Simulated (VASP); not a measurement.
Se:

```
Se
1.0
     5.51201    3.18236    1.56789
    -5.51201    3.18236    1.56789
     0.00000   -6.36472    1.56789
Se
6
Cartesian
  0.7371 -4.3171 2.1329
  3.3702 2.7969 2.1329
  -4.1073 1.5202 2.1329
  -0.7371 4.3171 2.5708
  -3.3702 -2.7969 2.5708
  4.1073 -1.5202 2.5708
```

This cell differs from its parent crystal: equal strain along all axes, cell held: +3.0 %.

* Program: VASP 6.6.1
* Task: relaxation of the atoms
* Functional: PBEsol
* Potentials or basis: VASP PAW PBE potentials, release 64 (Se)
* Cutoff: 520 eV
* k mesh: 6 × 6 × 6
* Occupations: gaussian, width 0.02 eV
* Spin: no spin polarisation

At the start: pressure -2.9 GPa; volume 27.50 Å³/atom.

**Question.** How do energy, volume and symmetry change on relaxing?

**Answer.** Over 9 steps the energy falls by 5.8 meV/atom at a fixed cell; space group R-3 (No. 148, to 0.1 Å) before and after.

Step by step:
| step | energy change (eV) | largest force (eV/Å) | pressure (GPa) |
| --- | --- | --- | --- |
| 1 | 0.0000 | 0.3328 | -2.87 |
| 2 | -0.0249 | 0.1799 | -2.10 |
| 3 | -0.0338 | 0.0346 | -1.29 |
| 4 | -0.0338 | 0.0349 | -1.25 |
| 5 | -0.0342 | 0.0277 | -1.24 |
| 6 | -0.0347 | 0.0121 | -1.20 |
| 7 | -0.0343 | 0.0276 | -1.11 |
| 8 | -0.0348 | 0.0080 | -1.17 |
| 9 | -0.0348 | 0.0016 | -1.22 |

Final structure:
```yaml
crystal:
  lattice:
    - [5.51201, 3.18236, 1.56789]
    - [-5.51201, 3.18236, 1.56789]
    - [0.00000, -6.36472, 1.56789]
  atoms:
    - { symbol: Se, position: [0.28792, 0.15492, 0.90381] }
    - { symbol: Se, position: [0.90381, 0.28792, 0.15492] }
    - { symbol: Se, position: [0.15492, 0.90381, 0.28792] }
    - { symbol: Se, position: [0.71208, 0.84508, 0.09619] }
    - { symbol: Se, position: [0.09619, 0.71208, 0.84508] }
    - { symbol: Se, position: [0.84508, 0.09619, 0.71208] }
```

Caveat: the cell differs from its parent crystal (equal strain along all axes, cell held: +3.0 %); this functional lacks dispersion, which holds the molecules together, so the pressure and a relaxed volume are unreliable; the PAW data sets were made with another functional, which shifts forces and pressure a little.

The PBEsol relaxation behind this (6 atoms in its input) needed 4.3 min of wall time on 4 MPI ranks of Intel Xeon Platinum 8488C (Sapphire Rapids). The command was `mpirun -np 4 vasp_std > vasp.out`. The host was shared with other jobs.
